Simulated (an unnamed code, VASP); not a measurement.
## CdH: VASP beside the unnamed code

```
Cd H
1.0
     1.86135    1.07465    2.29587
    -1.86135    1.07465    2.29587
     0.00000   -2.14930    2.29587
Cd H
1 1
Direct
  0.00000 0.00000 0.00000
  0.50000 0.50000 0.50000
```

Alike in both runs: functional PBE; k mesh 6 × 6 × 6; occupations gaussian, width 0.1 eV; no spin polarisation.

The unnamed code relaxed the structure, and its values are those at the end. VASP's run is a single point on that final structure, the one shown.

```csv
,VASP,unnamed code
version,VASP 6.6.1,unnamed code
potentials or method,"VASP PAW PBE potentials, release 64 (Cd, H)","scalar-relativistic, plane waves, PAW"
plane-wave cutoff (eV),520,420
valence electrons in the cell,13,21
```

```csv
,VASP,unnamed code,unnamed code less VASP
gap on the k mesh at the Fermi level (eV),none,none,-
pressure (GPa),0.3,0.0,-0.22
```

A gap of «none» marks a metal or a gap that the smearing closes. With one functional, cell and mesh, what is left measures potentials, basis and numerics. VASP's potentials hold 13 valence electrons a cell and the unnamed code's 21, so a difference there can come from the potentials and not from the codes.

Run times:

|  | VASP | unnamed code |
| --- | --- | --- |
| wall time | not given | 3.6 s |
| run on | 1 core | 2 threads |
| processor | Intel Xeon 6975P-C (Granite Rapids) | Arm Neoverse V2 |
| launch command | `mpirun -np 1 vasp_std > vasp.out` | `dft run input.yaml --threads 2 --pin off --max-ram 5120MiB --backend cpu --events-out ev --progress --plain --runs-dir out` |

Each time is that of a single run on a host shared with other jobs, which can slow it. The unnamed code's time covers its whole relaxation, of 9 steps. The unnamed code was a development build. These times show the scale of the cost.
